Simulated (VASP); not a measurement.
# C in VASP: notebook

The runs below take C through single point, with PBE+D3(BJ).

Everything below comes from runs of VASP 6.6.1. Logs are shortened: lines on timing, memory, paths and dates and some standing lists are left out, and cuts for length are marked.

**1. The cell of the first run**

The structure is hexagonal, space group P6/mmm (No. 191). Conventional cell: a = 2.465 Å, b = 2.465 Å, c = 3.567 Å, α = 90.00°, β = 90.00°, γ = 120.00°. Within 1.9 Å of C (site symmetry -6m2) lie 3 C at 1.42 Å.

**2. Single point, PBE+D3(BJ)**

Input file INCAR:

```
SYSTEM = C
PREC = Accurate ; ENCUT = 520
EDIFF = 1E-6 ; ISMEAR = 0
SIGMA = 0.1 ; LREAL = .False.
LASPH = .True. ; NELM = 80
ALGO = Normal ; ISIF = 2
LWAVE = .False. ; LCHARG = .False.
GGA = PE ; IVDW = 12
NBANDS = 11
```

Input file KPOINTS:

```
Automatic mesh
0
Gamma
  24 24 14
  0 0 0
```

Input file POSCAR:

```
C
1.0
    2.4647381243      0.0000000000      0.0000000000
   -1.2323690621      2.1345258293      0.0000000000
    0.0000000000      0.0000000000      3.5674261550
C
2
Direct
    0.3333333333      0.6666666667      0.0000000000
    0.6666666667      0.3333333333      0.0000000000
```

Potentials or basis: VASP PAW PBE potentials, release 64 (C).

Launch:

```bash
> cat potpaw_PBE.64/C/POTCAR > POTCAR
> mpirun -np 1 vasp_std > vasp.out
```

OUTCAR:

```text
SYSTEM = C
   PREC = Accurate
   ENCUT = 520
   EDIFF = 1E-6
   ISMEAR = 0
   LREAL = .False.
   LASPH = .True.
   NELM = 80
   ISIF = 2
   GGA = PE
   IVDW = 12
 IVDW          = 12

 ion  position               nearest neighbor table
   1  0.333  0.667  0.000-   2 1.42   2 1.42   2 1.42
   2  0.667  0.333  0.000-   1 1.42   1 1.42   1 1.42

  LATTYP: Found a hexagonal cell.
 ALAT       =     2.4647381243
 C/A-ratio  =     1.4473854727

  Lattice vectors:

 A1 = (   2.4647381243,   0.0000000000,   0.0000000000)
 A2 = (  -1.2323690621,   2.1345258293,   0.0000000000)
 A3 = (   0.0000000000,   0.0000000000,   3.5674261550)

Analysis of symmetry for initial positions (statically):
=====================================================================
 Subroutine PRICEL returns:
 Original cell was already a primitive cell.

 Routine SETGRP: Setting up the symmetry group for a
 hexagonal supercell.

 Subroutine GETGRP returns: Found 24 space group operations
 (whereof 24 operations were pure point group operations)
 out of a pool of 24 trial point group operations.

The static configuration has the point symmetry D_6h.

Analysis of symmetry for dynamics (positions and initial velocities):
=====================================================================
 Subroutine PRICEL returns:
 Original cell was already a primitive cell.

 Routine SETGRP: Setting up the symmetry group for a
 hexagonal supercell.

 Subroutine GETGRP returns: Found 24 space group operations
 (whereof 24 operations were pure point group operations)
 out of a pool of 24 trial point group operations.

The dynamic configuration has the point symmetry D_6h.

 Subroutine INISYM returns: Found 24 space group operations
 (whereof 24 operations are pure point group operations),
 and found     1 'primitive' translations

----------------------------------------------------------------------------------------

                                     Primitive cell

  volume of cell :      18.7684

  direct lattice vectors                    reciprocal lattice vectors
     2.464738124  0.000000000  0.000000000     0.405722616  0.234244062  0.000000000
    -1.232369062  2.134525829  0.000000000     0.000000000  0.468488123  0.000000000
     0.000000000  0.000000000  3.567426155     0.000000000  0.000000000  0.280314141

  length of vectors
     2.464738124  2.464738124  3.567426155     0.468488123  0.468488123  0.280314141

[... 87 lines left out ...]
   ISYM   =      2    0-nonsym 1-usesym 2-fastsym
   POTIM  = 0.5000    time-step for ionic-motion
   TEBEG  =    0.0;   TEEND  =   0.0 temperature during run
   PSTRESS=    0.0 pullay stress
   NELECT =       8.0000    total number of electrons
   NUPDOWN=      -1.0000    fix difference up-down
   EMIN   =  10.00;   EMAX   =-10.00  energy-range for DOS
   EFERMI =   0.00;   METHOD = LEGACY
   ISMEAR =     0;   SIGMA  =   0.10  broadening in eV -4-tet -1-fermi 0-gaus
   EFERMI_NEDOS =   21; number of points for ismear=-14 and -15
   IALGO  =     38    algorithm
   IMIX   =      4    mixing-type and parameters
     AMIX     =   0.40;   BMIX     =  1.00
     AMIX_MAG =   1.60;   BMIX_MAG =  1.00
  volume/ion in A,a.u.               =       9.38        63.33
  Fermi-wavevector in a.u.,A,eV,Ry     =   1.232052  2.328241 20.652998  1.517953
  Thomas-Fermi vector in A             =   2.366838
   LORBIT       =      0    0 simple, 1 ext, 2 COOP (PROOUT), +10 PAW based schemes
   GGA     = PE    functional components
   LHFCALC =     F    Hartree Fock is set to
   AEXX    =    0.0000 exact exchange contribution
   IVDW    =    12    specifies the selected vdW correction
   LEPSILON=     F    determine dielectric tensor
   LRPA    =     F    only Hartree local field effects (RPA)
 non-spin polarized calculation
 Gauss-broadening in eV      SIGMA  =   0.10
  energy-cutoff  :      520.00
  volume of cell :       18.77
 maximum number of plane-waves:       520
   NGX =  9   NGY =  9   NGZ = 13

 number of electron       7.9999998 magnetization

 Free energy of the ion-electron system (eV)
  ---------------------------------------------------
  ext. energy  EPLUGINS =         0.00000000
  ---------------------------------------------------
  free energy    TOTEN  =       -18.42746717 eV

  energy without entropy =      -18.42742245  energy(sigma->0) =      -18.42744481

 E-fermi :   4.1722     XC(G=0):  -9.8880

 val. band max:        4.0667985833   @ k =   0.3333   0.3333   0.2857
 cond. band min:       4.2721468320   @ k =   0.3333   0.3333   0.2143
 fundamental gap:      0.2053482487
 Fermi energy:         4.1721916555

 k-point     1 :       0.0000    0.0000    0.0000
  band No.  band energies     occupation
      1     -15.4365      2.00000
      2      -2.6889      2.00000
      3       1.1414      2.00000
      4       1.1414      2.00000
      5       8.0134      0.00000
      6      12.4792      0.00000
      7      12.4792      0.00000
      8      15.7617      0.00000
      9      16.5892      0.00000
     10      26.3974      0.00000
     11      27.7843      0.00000
[... 309 lines left out ...]
 k-point    24 :       0.4583    0.0417    0.0000
  band No.  band energies     occupation
      1     -10.3014      2.00000
      2      -8.9036      2.00000
      3      -2.3748      2.00000
      4       2.3098      2.00000
      5       6.5982      0.00000
      6      11.6337      0.00000
      7      14.7178      0.00000
      8      15.8682      0.00000
      9      22.3020      0.00000
     10      23.8882      0.00000
     11      26.5556      0.00000

 [... further k-points ...]

------------------------ aborting loop because EDIFF is reached ----------------------------------------

 Edisp (eV)   -0.29039

 E8    (eV) :    -0.0816

  FORCE on cell =-STRESS in cart. coord.  units (eV):
  Direction    XX          YY          ZZ          XY          YZ          ZX
  --------------------------------------------------------------------------------------
  -------------------------------------------------------------------------------------
  Total       0.07391     0.07391    -0.00091     0.00000    -0.00000    -0.00000
  in kB       6.30929     6.30929    -0.07749     0.00000    -0.00000    -0.00000
  external pressure =        4.18 kB  Pullay stress =        0.00 kB

 VOLUME and BASIS-vectors are now :
 -----------------------------------------------------------------------------
  energy-cutoff  :      520.00
  volume of cell :       18.77
      direct lattice vectors                 reciprocal lattice vectors
     2.464738124  0.000000000  0.000000000     0.405722616  0.234244062  0.000000000
    -1.232369062  2.134525829  0.000000000     0.000000000  0.468488123  0.000000000
     0.000000000  0.000000000  3.567426155     0.000000000  0.000000000  0.280314141

 POSITION                                       TOTAL-FORCE (eV/Angst)
 -----------------------------------------------------------------------------------
     -0.00000      1.42302      0.00000         0.000000      0.000000     -0.000000
      1.23237      0.71151      0.00000        -0.000000      0.000000      0.000000
 -----------------------------------------------------------------------------------
    total drift:                                0.000000     -0.000000      0.000000

  FREE ENERGIE OF THE ION-ELECTRON SYSTEM (eV)
  ---------------------------------------------------
  free  energy   TOTEN  =       -18.7178531347 eV

  energy  without entropy=      -18.7178084099  energy(sigma->0) =      -18.71783077
```

stdout:

```text
POSCAR found type information on POSCAR C
 POSCAR found :  1 types and       2 ions
 scaLAPACK will be used
 LDA part: xc-table for (Slater+PW92), standard interpolation
 POSCAR, INCAR and KPOINTS ok, starting setup
 FFT: planning ... GRIDC
 FFT: planning ... GRID_SOFT
 FFT: planning ... GRID
 WAVECAR not read
 entering main loop
```

Run time: 54 s. Hardware: 1 thread of Oxide Virtual Turin-like, shared host; peak memory 0.16 GiB.

What came out:

| Item | Value |
| --- | --- |
| Free energy | -18.7179 eV |
| Pressure | 0.4 GPa |
| Band gap on the k mesh | zero (bands 4 and 5 overlap by 0.93 eV) |
| Dispersion energy per atom | -0.145 eV |

**3. Single point, PBE+D3(BJ) (shear of c along a, cell held: +1.5 %, then relaxed in part)**

Input file INCAR:

```
SYSTEM = C
ALGO = Fast
EDIFF = 1E-6
ENCUT = 520
GGA = PE
ISIF = 2
ISMEAR = 0
IVDW = 12
LASPH = .TRUE.
LCHARG = .TRUE.
LELF = .TRUE.
LREAL = .FALSE.
LVHAR = .TRUE.
LWAVE = .FALSE.
NBANDS = 11
NELM = 60
PREC = Accurate
SIGMA = 0.1
```

Input file KPOINTS:

```
k-points
0
G
  24 24 14
  0 0 0
```

Input file POSCAR:

```
C
1.0
    2.4647381243      0.0000000000      0.0000000000
   -1.2323690621      2.1345258293      0.0000000000
    0.0535113923      0.0000000000      3.5674261550
C
2
Direct
    0.3333333334      0.6666666667      0.0000000000
    0.6666666667      0.3333333333      0.0000000000
```

Potentials or basis: VASP PAW PBE potentials, release 64 (C).

Launch:

```bash
> cat potpaw_PBE.64/C/POTCAR > POTCAR
> mpirun -np 1 vasp_std > vasp.out
```

Wall time 6.5 min (1 thread of Oxide Virtual Turin-like, shared host); peak memory 0.39 GiB.

It converged, with:

```yaml
Free_energy: -18.7179 eV
Pressure: 0.4 GPa
Band_gap_on_the_k_mesh: zero (bands 4 and 5 overlap by 0.93 eV)
Dispersion_energy_per_atom: -0.145 eV
```

Stress tensor (GPa, compression positive):
```
 0.64  0.00  0.06
 0.00  0.64  0.00
 0.06  0.00 -0.01
```

Levels at points of the mesh, in eV from the Fermi level:
```csv
k point,band 1,band 2,band 3,band 4,band 5,band 6,band 7,band 8
"(0.00, 0.00, 0.00)",-19.61,-6.86,-3.03,-3.03,3.84,8.31,8.31,11.59
"(0.50, 0.00, 0.00)",-14.33,-13.28,-6.42,-1.84,2.37,7.27,10.94,11.24
"(0.00, 0.50, 0.00)",-14.33,-13.28,-6.42,-1.84,2.37,7.27,10.94,11.24
"(0.00, 0.00, 0.50)",-19.42,-8.29,-3.01,-3.01,8.37,8.37,9.21,11.33
"(0.50, 0.00, 0.50)",-14.20,-13.17,-6.39,-2.84,1.07,7.52,13.13,16.20
"(0.00, 0.50, 0.50)",-14.20,-13.17,-6.39,-2.84,1.07,7.52,13.13,16.22
```

Caveat: the cell differs from its parent crystal (shear of c along a, cell held: +1.5 %, then relaxed in part).

**4. Single point, PBE+D3(BJ) (shear of c along a, cell held: +3.0 %, then relaxed in part)**

INCAR is that of step 3.

KPOINTS is that of step 3.

POSCAR: that of step 3 with these lines changed.

```diff
@@ -4,3 +4,3 @@
    -1.2323690621      2.1345258293      0.0000000000
-    0.0535113923      0.0000000000      3.5674261550
+    0.1070227846      0.0000000000      3.5674261550
 C
```

Launch:

```bash
> cat potpaw_PBE.64/C/POTCAR > POTCAR
> mpirun -np 1 vasp_std > vasp.out
```

Wall time 7 min (1 thread of Oxide Virtual Turin-like, shared host); peak memory 0.39 GiB.

Results (log left out):

```
Free energy                : -18.7181 eV
Pressure                   : 0.4 GPa
Band gap on the k mesh     : zero (bands 4 and 5 overlap by 0.92 eV)
Dispersion energy per atom : -0.145 eV
```

Stress tensor (GPa, compression positive):
```
 0.64  0.00  0.12
 0.00  0.64  0.00
 0.12  0.00 -0.03
```

Levels at points of the mesh, in eV from the Fermi level:
| k point | band 1 | band 2 | band 3 | band 4 | band 5 | band 6 | band 7 | band 8 |
| --- | --- | --- | --- | --- | --- | --- | --- | --- |
| (0.00, 0.00, 0.00) | -19.61 | -6.86 | -3.03 | -3.03 | 3.84 | 8.31 | 8.31 | 11.59 |
| (0.50, 0.00, 0.00) | -14.33 | -13.28 | -6.42 | -1.84 | 2.36 | 7.27 | 10.95 | 11.25 |
| (0.00, 0.50, 0.00) | -14.33 | -13.28 | -6.42 | -1.84 | 2.37 | 7.28 | 10.94 | 11.24 |
| (0.00, 0.00, 0.50) | -19.42 | -8.29 | -3.01 | -3.01 | 8.37 | 8.37 | 9.21 | 11.34 |
| (0.50, 0.00, 0.50) | -14.20 | -13.17 | -6.39 | -2.83 | 1.08 | 7.52 | 13.13 | 16.16 |
| (0.00, 0.50, 0.50) | -14.20 | -13.17 | -6.39 | -2.84 | 1.07 | 7.52 | 13.14 | 16.22 |

Caveat: the cell differs from its parent crystal (shear of c along a, cell held: +3.0 %, then relaxed in part).

**5. Overview**

| cell | gap on the mesh (eV) | pressure (GPa) |
| --- | --- | --- |
| a = 2.465, b = 2.465, c = 3.567 Å, angles 90.0, 90.0, 120.0°, 2 atoms | none | 0.4 |
| a = 2.465, b = 2.465, c = 3.568 Å, angles 90.4, 89.1, 120.0°, 2 atoms | none | 0.4 |
| a = 2.465, b = 2.465, c = 3.569 Å, angles 90.9, 88.3, 120.0°, 2 atoms | none | 0.4 |

Alike in all rows: task single point; level PBE+D3(BJ); potentials or basis VASP PAW PBE potentials, release 64 (C); no spin polarisation; k mesh 24 × 24 × 14; cutoff (eV) 520; smearing gaussian 0.1 eV.

Absolute energies hang on the potentials; compare differences alone.

The gap in the log of VASP goes by the Fermi energy; the results here count the filled bands.